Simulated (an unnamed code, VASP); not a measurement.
## One calculation of ZrO2, two programs

File POSCAR:

```
ZrO2
1.0
    2.9743544459      0.0000000000      0.0000000000
   -1.4871772230      2.5758665100      0.0000000000
    0.0000000000      0.0000000000     29.6912573608
Zr O
1 2
Direct
    0.3333333333      0.6666666667      0.3031195308
    0.6666666667      0.3333333333      0.3431007512
    0.6666666667      0.3333333333      0.2631383104
```

INCAR.step1

```
SYSTEM = ZrO2
PREC     = Accurate       ! precision mode
ENCUT    = 520            ! plane-wave cutoff, eV
EDIFF    = 1E-5           ! SCF threshold, eV
ISMEAR   = 0              ! smearing method
SIGMA    = 0.01           ! smearing width, eV
LREAL    = .False.        ! projectors in reciprocal space
LASPH    = .True.         ! aspherical terms in the spheres
NELM     = 120            ! most SCF steps
ALGO     = Normal         ! electronic algorithm
ISIF     = 2              ! what is computed and relaxed
LWAVE    = .True.         ! write WAVECAR
LCHARG   = .False.        ! write CHGCAR
LDIPOL   = .True.       
IDIPOL   = 3            
DIPOL    = 0.5 0.5 0.303
NBANDS   = 19             ! bands
GGA      = PE             ! functional
GGA_COMPAT= .False.      
NELMDL   = -8
```

Contents of INCAR.step2:

```
SYSTEM = ZrO2
PREC     = Accurate       ! precision mode
ENCUT    = 520            ! plane-wave cutoff, eV
EDIFF    = 1E-6           ! SCF threshold, eV
ISMEAR   = 0              ! smearing method
SIGMA    = 0.01           ! smearing width, eV
LREAL    = .False.        ! projectors in reciprocal space
LASPH    = .True.         ! aspherical terms in the spheres
NELM     = 120            ! most SCF steps
ALGO     = Normal         ! electronic algorithm
ISIF     = 2              ! what is computed and relaxed
LWAVE    = .False.        ! write WAVECAR
LCHARG   = .False.        ! write CHGCAR
LDIPOL   = .True.       
IDIPOL   = 3            
DIPOL    = 0.5 0.5 0.303
GGA      = PE             ! functional
LHFCALC  = .True.         ! exact exchange
HFSCREEN = 0.2079         ! screening, 1/A
PRECFOCK = Normal       
NBANDS   = 19             ! bands
ISTART   = 1            
GGA_COMPAT= .False.
```

The input KPOINTS:

```
regular mesh
0
Gamma
  6 6 1
  0 0 0
```

Input for the unnamed code:

```yaml
crystal:
  lattice:
    - [2.9743544459, 0.0, 0.0]
    - [-1.487177223, 2.57586651, 0.0]
    - [0.0, 0.0, 29.6912573608]
  atoms:
    - { symbol: Zr, position: [0.3333333333, 0.6666666667, 0.3031195308] }
    - { symbol: O, position: [0.6666666667, 0.3333333333, 0.3431007512] }
    - { symbol: O, position: [0.6666666667, 0.3333333333, 0.2631383104] }
  periodic: [true, true, false]
kpoints:
  mp_grid: { grid: [6, 6, 1] }
  band_path:
    path:
      - [0.0, 0.0, 0.0]
      - [0.5, 0.0, 0.0]
      - [0.3333333333, 0.3333333333, 0.0]
      - [0.2333333333, 0.2333333333, 0.0]
      - [0.15625, 0.15625, 0.0]
    npoints: 1
hamiltonian:
  xc: hse06
scf:
  occupations: { method: fixed }
  n_extra_bands: 4
output:
  forces: true
  stress: true
  eigenvalues: true
```

Change from the starting cell: hydrostatic strain -5.0%.

Alike in both runs: task single point; functional HSE06; k mesh 6 × 6 × 1; no spin polarisation.

|  | VASP | unnamed code |
| --- | --- | --- |
| version | VASP 6.6.1 | unnamed code |
| potentials or method | VASP PAW PBE potentials, release 64 (Zr_sv, O) | plane waves, PAW |
| plane-wave cutoff (eV) | 520 | 420 |
| occupations | gaussian, width 0.01 eV | fixed |
| valence electrons in the cell | 24 | 24 |

The unnamed code gave:

| Quantity | Value |
| --- | --- |
| gap on the k mesh at the Fermi level (eV) | 3.60 |
| rms of the force components (eV/Å) | 0.180 |

**Question.** Estimate VASP's values.

**Answer.** gap on the k mesh at the Fermi level (eV): 3.58; rms of the force components (eV/Å): 0.154.

Atom by atom the forces differ by 0.026 eV/Å (rms over components). The unnamed code's warnings: stress exchange threshold loose, stress scf threshold loose.

Time and hardware:

- unnamed code: 48 s of wall time on 4 threads of an Arm Neoverse V2, started by `dft run input.yaml --threads 4 --pin off --max-ram 5529MiB --backend cpu --events-out ev --progress --plain --runs-dir out`.

Each run was timed once on a host shared with other jobs, which can slow it. A run may also have computed things that aren't shown. The unnamed code was a development build.
